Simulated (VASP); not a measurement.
# Sc2NF3 (P-4m2) in VASP: relaxation of cell and atoms with PBE

Aim: the relaxation of cell and atoms of Sc2NF3 with PBE.

Program: VASP 6.6.1. These are calculated values, not measurements. Logs are shortened: lines on timing, memory, paths and dates and some standing lists are left out, and cuts for length are marked.

## 1. The cell of the first run

The structure is tetragonal, space group P-4m2 (No. 115). The conventional cell has a = 3.800 Å, b = 3.800 Å, c = 5.400 Å, α = 90.00°, β = 90.00°, γ = 90.00°. Sc (site symmetry 2mm) has 2 N at 2.27 Å and 6 F at 2.27 to 2.39 Å within 3.0 Å. N (site symmetry -4m2) has 4 Sc at 2.27 Å and 6 F at 2.69 to 2.70 Å within 3.0 Å. Within 3.0 Å of F (site symmetry -4m2) lie 4 Sc at 2.27 Å and 4 N at 2.69 Å and 2 F at 2.70 Å. F (site symmetry -4m2) has 4 Sc at 2.39 Å and 4 F at 2.69 Å and 2 N at 2.70 Å within 3.2 Å. Within 3.2 Å of F (site symmetry -4m2) lie 4 Sc at 2.39 Å and 6 F at 2.69 to 2.70 Å.

## 2. Relaxation of cell and atoms, PBE

Input file INCAR:

```
SYSTEM = Sc2NF3
  PREC = Accurate
  ENCUT = 600
  EDIFF = 1E-7
  ISMEAR = 0
  SIGMA = 0.15
  LREAL = .FALSE.
  LASPH = .TRUE.
  NELM = 120
  ALGO = Normal
  ISIF = 3
  LWAVE = .FALSE.
  LCHARG = .FALSE.
  GGA = PE
  IBRION = 2
  NSW = 36
  EDIFFG = -0.08
  GGA_COMPAT = .FALSE.
  NELMIN = 4
```

Input file KPOINTS:

```
regular mesh
0
G
  3 3 2
  0 0 0
```

Input file POSCAR:

```
Sc2NF3
1.0
    3.8000000000      0.0000000000      0.0000000000
    0.0000000000      3.8000000000      0.0000000000
    0.0000000000      0.0000000000      5.4000000000
Sc N F
2 1 3
Direct
    0.5000000000      0.0000000000      0.7700000000
    0.0000000000      0.5000000000      0.2300000000
    0.0000000000      0.0000000000      0.0000000000
    0.5000000000      0.5000000000      0.0000000000
    0.0000000000      0.0000000000      0.5000000000
    0.5000000000      0.5000000000      0.5000000000
```

Potentials or basis: VASP PAW PBE potentials, release 64 (Sc_sv, N, F).

On the command line:

```console
$ cat potpaw_PBE.64/Sc_sv/POTCAR potpaw_PBE.64/N/POTCAR potpaw_PBE.64/F/POTCAR > POTCAR
$ mpirun -np 1 vasp_std > vasp.out
```

OUTCAR:

```text
SYSTEM = Sc2NF3
   PREC = Accurate
   ENCUT = 600
   EDIFF = 1E-7
   ISMEAR = 0
   LREAL = .FALSE.
   LASPH = .TRUE.
   NELM = 120
   ISIF = 3
   GGA = PE
   IBRION = 2
   NSW = 36
   EDIFFG = -0.08
   NELMIN = 4

 ion  position               nearest neighbor table
   1  0.500  0.000  0.770-   3 2.27   4 2.27   4 2.27   3 2.27   5 2.39   6 2.39   6 2.39   5 2.39

   2  0.000  0.500  0.230-   3 2.27   4 2.27   3 2.27   4 2.27   5 2.39   5 2.39   6 2.39   6 2.39

   3  0.000  0.000  0.000-   1 2.27   2 2.27   2 2.27   1 2.27
   4  0.500  0.500  0.000-   1 2.27   2 2.27   1 2.27   2 2.27
   5  0.000  0.000  0.500-   1 2.39   2 2.39   2 2.39   1 2.39
   6  0.500  0.500  0.500-   1 2.39   2 2.39   1 2.39   2 2.39

  LATTYP: Found a simple tetragonal cell.
 ALAT       =     3.8000000000
 C/A-ratio  =     1.4210526316

  Lattice vectors:

 A1 = (   3.8000000000,   0.0000000000,   0.0000000000)
 A2 = (   0.0000000000,   3.8000000000,   0.0000000000)
 A3 = (   0.0000000000,   0.0000000000,   5.4000000000)

Analysis of symmetry for initial positions (statically):
=====================================================================
 Subroutine PRICEL returns:
 Original cell was already a primitive cell.

 Routine SETGRP: Setting up the symmetry group for a
 simple tetragonal supercell.

 Subroutine GETGRP returns: Found  8 space group operations
 (whereof  8 operations were pure point group operations)
 out of a pool of 16 trial point group operations.

The static configuration has the point symmetry D_2d.

Analysis of symmetry for dynamics (positions and initial velocities):
=====================================================================
 Subroutine PRICEL returns:
 Original cell was already a primitive cell.

 Routine SETGRP: Setting up the symmetry group for a
 simple tetragonal supercell.

 Subroutine GETGRP returns: Found  8 space group operations
 (whereof  8 operations were pure point group operations)
 out of a pool of 16 trial point group operations.

The dynamic configuration has the point symmetry D_2d.

 Subroutine INISYM returns: Found  8 space group operations
 (whereof  8 operations are pure point group operations),
 and found     1 'primitive' translations

----------------------------------------------------------------------------------------

                                     Primitive cell

  volume of cell :      77.9760

  direct lattice vectors                    reciprocal lattice vectors
     3.800000000  0.000000000  0.000000000     0.263157895  0.000000000  0.000000000
     0.000000000  3.800000000  0.000000000     0.000000000  0.263157895  0.000000000
     0.000000000  0.000000000  5.400000000     0.000000000  0.000000000  0.185185185

  length of vectors
     3.800000000  3.800000000  5.400000000     0.263157895  0.263157895  0.185185185

  position of ions in fractional coordinates (direct lattice)
     0.500000000  0.000000000  0.770000000
     0.000000000  0.500000000  0.230000000
     0.000000000  0.000000000  0.000000000
     0.500000000  0.500000000  0.000000000
     0.000000000  0.000000000  0.500000000
     0.500000000  0.500000000  0.500000000

  ion indices of the primitive-cell ions
   primitive index   ion index
                 1           1
                 2           2
                 3           3
                 4           4
                 5           5
                 6           6

----------------------------------------------------------------------------------------

 KPOINTS: regular mesh

Automatic generation of k-mesh.
 Grid dimensions read from file:
 generate k-points for:    3    3    2

 Generating k-lattice:

  Cartesian coordinates                     Fractional coordinates (reciprocal lattice)
     0.087719298  0.000000000  0.000000000     0.333333333  0.000000000  0.000000000
     0.000000000  0.087719298  0.000000000     0.000000000  0.333333333  0.000000000
     0.000000000  0.000000000  0.092592593     0.000000000  0.000000000  0.500000000

  Length of vectors
     0.087719298  0.087719298  0.092592593

  Shift w.r.t. Gamma in fractional coordinates (k-lattice)
     0.000000000  0.000000000  0.000000000

 Subroutine IBZKPT returns following result:
 ===========================================

 Found      6 irreducible k-points:

 Following reciprocal coordinates:
            Coordinates               Weight
  0.000000  0.000000  0.000000      1.000000
  0.333333  0.000000  0.000000      4.000000
  0.333333  0.333333  0.000000      4.000000
  0.000000  0.000000  0.500000      1.000000
  0.333333  0.000000  0.500000      4.000000
  0.333333  0.333333  0.500000      4.000000
   k-points           NKPTS =      6   k-points in BZ     NKDIM =      6   number of bands    NBANDS=     28
   number of dos      NEDOS =    301   number of ions     NIONS =      6
   total plane-waves  NPLWV =  43200
   dimension x,y,z NGX =    30 NGY =   30 NGZ =   48
   dimension x,y,z NGXF=    60 NGYF=   60 NGZF=   96
   ions per type =               2   1   3
   NGX,Y,Z   is equivalent  to a cutoff of  13.12, 13.12, 14.78 a.u.
   NGXF,Y,Z  is equivalent  to a cutoff of  26.25, 26.25, 29.55 a.u.
 SYSTEM =  Sc2NF3
   PREC   = accura    normal or accurate (medium, high low for compatibility)
   ISTART =      0    job   : 0-new  1-cont  2-samecut
   ICHARG =      2    charge: 1-file 2-atom 10-const
   ISPIN  =      1    spin polarized calculation?
   LNONCOLLINEAR =      F non collinear calculations
   LSORBIT =      F    spin-orbit coupling
   LASPH  =      T    aspherical Exc in radial PAW
   ENCUT  =  600.0 eV  44.10 Ry    6.64 a.u.   7.59  7.59 10.79*2*pi/ulx,y,z
   NELM   =    120;   NELMIN=  4; NELMDL= -5     # of ELM steps
   EDIFF  = 0.1E-06   stopping-criterion for ELM
   LREAL  =      F    real-space projection
   EDIFFG = -.8E-01   stopping-criterion for IOM
   NSW    =     36    number of steps for IOM
   IBRION =      2    ionic relax: 0-MD 1-quasi-New 2-CG
   NFREE  =      1    steps in history (QN), initial steepest desc. (CG)
   ISIF   =      3    stress and relaxation
   ISYM   =      2    0-nonsym 1-usesym 2-fastsym
   POTIM  = 0.5000    time-step for ionic-motion
   TEBEG  =    0.0;   TEEND  =   0.0 temperature during run
   PSTRESS=    0.0 pullay stress
   NELECT =      48.0000    total number of electrons
   NUPDOWN=      -1.0000    fix difference up-down
   EMIN   =  10.00;   EMAX   =-10.00  energy-range for DOS
   EFERMI =   0.00;   METHOD = LEGACY
   ISMEAR =     0;   SIGMA  =   0.15  broadening in eV -4-tet -1-fermi 0-gaus
   EFERMI_NEDOS =   21; number of points for ismear=-14 and -15
   IALGO  =     38    algorithm
   IMIX   =      4    mixing-type and parameters
     AMIX     =   0.40;   BMIX     =  1.00
     AMIX_MAG =   1.60;   BMIX_MAG =  1.00
  volume/ion in A,a.u.               =      13.00        87.70
  Fermi-wavevector in a.u.,A,eV,Ry     =   1.392627  2.631684 26.387288  1.939411
  Thomas-Fermi vector in A             =   2.516352
   LORBIT       =      0    0 simple, 1 ext, 2 COOP (PROOUT), +10 PAW based schemes
   GGA     = PE    functional components
   LHFCALC =     F    Hartree Fock is set to
   AEXX    =    0.0000 exact exchange contribution
   IVDW    =     0    specifies the selected vdW correction
   LEPSILON=     F    determine dielectric tensor
   LRPA    =     F    only Hartree local field effects (RPA)
 conjugate gradient relaxation of ions
 non-spin polarized calculation
 Gauss-broadening in eV      SIGMA  =   0.15
  energy-cutoff  :      600.00
  volume of cell :       77.98
 maximum number of plane-waves:      2609
 NGX is ok and might be reduce to    30

--------------------------------------- Ionic step        1  -------------------------------------------

 number of electron      48.0000034 magnetization

 Free energy of the ion-electron system (eV)
  ---------------------------------------------------
  ext. energy  EPLUGINS =         0.00000000
  ---------------------------------------------------
  free energy    TOTEN  =       -43.93345274 eV

  energy without entropy =      -43.93345274  energy(sigma->0) =      -43.93345274

------------------------ aborting loop because EDIFF is reached ----------------------------------------

  FORCE on cell =-STRESS in cart. coord.  units (eV):
  Direction    XX          YY          ZZ          XY          YZ          ZX
  --------------------------------------------------------------------------------------
  -------------------------------------------------------------------------------------
  Total       -6.5791004     -6.5791004     -5.9481039      0.0000000      0.0000000      0.0000000
  in kB     -135.1811516   -135.1811516   -122.2160317      0.0000000      0.0000000      0.0000000
  external PRESSURE =    -130.8594450 kB  Pullay stress =       0.0000000 kB

 VOLUME and BASIS-vectors are now :
 -----------------------------------------------------------------------------
  energy-cutoff  :      600.00
  volume of cell :       77.98
      direct lattice vectors                 reciprocal lattice vectors
     3.800000000  0.000000000  0.000000000     0.263157895  0.000000000  0.000000000
     0.000000000  3.800000000  0.000000000     0.000000000  0.263157895  0.000000000
     0.000000000  0.000000000  5.400000000     0.000000000  0.000000000  0.185185185

 POSITION                                       TOTAL-FORCE (eV/Angst)
 -----------------------------------------------------------------------------------
      1.90000      0.00000      4.15800        -0.000000     -0.000000      2.082410
      0.00000      1.90000      1.24200         0.000000     -0.000000     -2.082410
      0.00000      0.00000      0.00000        -0.000000     -0.000000      0.000000
      1.90000      1.90000      0.00000        -0.000000      0.000000      0.000000
      0.00000      0.00000      2.70000        -0.000000     -0.000000      0.000000
      1.90000      1.90000      2.70000        -0.000000     -0.000000      0.000000
 -----------------------------------------------------------------------------------
    total drift:                                0.000000      0.000000      0.000000
[... 110 lines left out ...]
 POSITION                                       TOTAL-FORCE (eV/Angst)
 -----------------------------------------------------------------------------------
      1.82473      3.64946      4.08037         0.000000      0.000000      0.226498
      0.00000      1.82473      1.12621        -0.000000      0.000000     -0.226498
      3.64946      3.64946      0.00000        -0.000000     -0.000000      0.000000
      1.82473      1.82473      0.00000        -0.000000     -0.000000      0.000000
      3.64946      3.64946      2.60329        -0.000000      0.000000      0.000000
      1.82473      1.82473      2.60329        -0.000000      0.000000      0.000000
 -----------------------------------------------------------------------------------
    total drift:                                0.000000      0.000000      0.000000

  FREE ENERGIE OF THE ION-ELECTRON SYSTEM (eV)
  ---------------------------------------------------
  free  energy   TOTEN  =       -44.4861617622 eV

  energy  without entropy=      -44.4861617622  energy(sigma->0) =      -44.48616176

--------------------------------------- Ionic step        5  -------------------------------------------

 number of electron      47.9999971 magnetization

 Free energy of the ion-electron system (eV)
  ---------------------------------------------------
  ext. energy  EPLUGINS =         0.00000000
  ---------------------------------------------------
  free energy    TOTEN  =       -44.49093621 eV

  energy without entropy =      -44.49093621  energy(sigma->0) =      -44.49093621

 E-fermi :   4.3579     XC(G=0): -10.7343

 val. band max:        3.6835150328   @ k =   0.3333   0.3333   0.0000
 cond. band min:       6.6770919298   @ k =   0.0000   0.0000   0.0000
 fundamental gap:      2.9935768969
 Fermi energy:         4.3578756408

 k-point     1 :       0.0000    0.0000    0.0000
  band No.  band energies     occupation
      1     -45.2957      2.00000
      2     -45.2580      2.00000
      3     -24.3645      2.00000
      4     -24.0666      2.00000
      5     -24.0666      2.00000
      6     -23.8367      2.00000
[... 20 lines left out ...]
     27       7.0691      0.00000
     28       7.2715      0.00000
[... 166 lines left out ...]
 VOLUME and BASIS-vectors are now :
 -----------------------------------------------------------------------------
  energy-cutoff  :      600.00
  volume of cell :       69.82
      direct lattice vectors                 reciprocal lattice vectors
     3.654835150  0.000000000  0.000000000     0.273610152  0.000000000  0.000000000
     0.000000000  3.654835150  0.000000000     0.000000000  0.273610152 -0.000000000
     0.000000000  0.000000000  5.226848483     0.000000000  0.000000000  0.191319875

 POSITION                                       TOTAL-FORCE (eV/Angst)
 -----------------------------------------------------------------------------------
      1.82742      0.00000      4.10883         0.000000     -0.000000     -0.033662
      0.00000      1.82742      1.11802        -0.000000      0.000000      0.033662
      0.00000      0.00000      0.00000        -0.000000     -0.000000     -0.000000
      1.82742      1.82742      0.00000         0.000000     -0.000000     -0.000000
      0.00000      0.00000      2.61342         0.000000     -0.000000     -0.000000
      1.82742      1.82742      2.61342         0.000000      0.000000     -0.000000
 -----------------------------------------------------------------------------------
    total drift:                                0.000000      0.000000      0.000000

  FREE ENERGIE OF THE ION-ELECTRON SYSTEM (eV)
  ---------------------------------------------------
  free  energy   TOTEN  =       -44.4909362081 eV

  energy  without entropy=      -44.4909362080  energy(sigma->0) =      -44.49093621

 reached required accuracy - stopping structural energy minimisation
```

Wall time 2 min (1 thread of Intel Xeon 8481C, shared host); peak memory 0.21 GiB.

Results:

| Property | Result |
| --- | --- |
| Free energy | -44.4909 eV |
| Relaxed volume | 11.64 Å³/atom |
| Relaxed cell | a = 3.655 Å, b = 3.655 Å, c = 5.227 Å, α = 90.00°, β = 90.00°, γ = 90.00° |
| Space group after relaxing (to 0.1 Å) | P-4m2 (No. 115) |
| Energy gained by relaxing | 92.9 meV/atom |
| Ionic steps | 5 |
| Pressure after relaxing | 0.4 GPa |
| Largest force after relaxing | 0.034 eV/Å |
| Band gap on the k mesh | 2.99 eV (least direct gap 3.25 eV) |

Forces in eV/Å, atoms in the order of the input:
```
Sc   0.000  0.000 -0.034
Sc   0.000  0.000  0.034
N    0.000  0.000  0.000
F    0.000  0.000  0.000
F    0.000  0.000  0.000
F    0.000  0.000  0.000
```

Step by step:
```
step  energy change (eV)  largest force (eV/Å)  pressure (GPa)  volume (Å³)
   1              0.0000                2.0824          -13.09        77.98
   2             -0.4656                0.6617            8.22        66.60
   3             -0.5528                0.2739            0.65        69.51
   4             -0.5527                0.2265            1.02        69.34
   5             -0.5575                0.0337            0.39        69.82
```

Final structure:
```yaml
crystal:
  lattice:
    - [3.65484, 0.00000, 0.00000]
    - [0.00000, 3.65484, 0.00000]
    - [0.00000, 0.00000, 5.22685]
  atoms:
    - { symbol: Sc, position: [0.50000, 0.00000, 0.78610] }
    - { symbol: Sc, position: [0.00000, 0.50000, 0.21390] }
    - { symbol: N, position: [0.00000, 0.00000, 0.00000] }
    - { symbol: F, position: [0.50000, 0.50000, 0.00000] }
    - { symbol: F, position: [0.00000, 0.00000, 0.50000] }
    - { symbol: F, position: [0.50000, 0.50000, 0.50000] }
```

Levels at points of the mesh, in eV from the valence-band top:
```
           k point  band 21  band 22  band 23  band 24  band 25  band 26  band 27  band 28
(0.00, 0.00, 0.00)    -3.73    -0.66    -0.61    -0.61     2.99     3.15     3.39     3.59
(0.00, 0.00, 0.50)    -3.73    -1.95    -0.51    -0.51     3.13     3.13     3.50     3.71
```

Caveat: the k points lie up to 0.60 Å⁻¹ apart in the final cell; the relaxation stopped at a loose force limit of 0.08 eV/Å, so its end isn't a converged minimum.
